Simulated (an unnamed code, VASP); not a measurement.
**One calculation of Se, two programs**

```
Se
1.0
     3.67911    0.00000    0.00000
    -1.83956    3.18620    0.00000
     0.00000    0.00000    5.27401
Se
3
Direct
  0.26108 0.00000 0.33333
  0.00000 0.26108 0.66667
  0.73892 0.73892 0.00000
```

Alike in both runs: task single point; functional PBEsol; dispersion D3(BJ); k mesh 12 × 12 × 8; occupations gaussian, width 0.03 eV; no spin polarisation.

```csv
,VASP,unnamed code
version,VASP 6.6.1,unnamed code
potentials or method,"VASP PAW PBE potentials, release 64 (Se)","scalar-relativistic, plane waves, PAW"
plane-wave cutoff (eV),520,420
valence electrons in the cell,18,48
```

|  | VASP | unnamed code | unnamed code less VASP |
| --- | --- | --- | --- |
| gap on the k mesh at the Fermi level (eV) | none | none | - |
| pressure (GPa) | 5.5 | 5.3 | -0.26 |
| traceless stress, the component that is largest in VASP (GPa) | -1.20 | -1.33 | -0.129 |
| rms of the force components (eV/Å) | 0.250 | 0.232 | -0.0180 |

VASP's potentials were made for PBE, not for PBEsol. Atom by atom the forces differ by 0.018 eV/Å (rms over components). A gap of «none» marks a metal or a gap that the smearing closes. VASP's potentials hold 18 valence electrons a cell and the unnamed code's 48, so a difference there can come from the potentials and not from the codes.

Time and hardware:

- unnamed code: 8.7 s of wall time on 1 thread of an Intel Xeon 6975P-C (Granite Rapids), started by `dft run input.yaml --threads 1 --pin off --max-ram 2048MiB --backend cpu --events-out ev --progress --plain --runs-dir out`.

Each time is that of a single run on a host shared with other jobs, which can slow it. A time includes anything else that the run computed. The unnamed code was a development build.
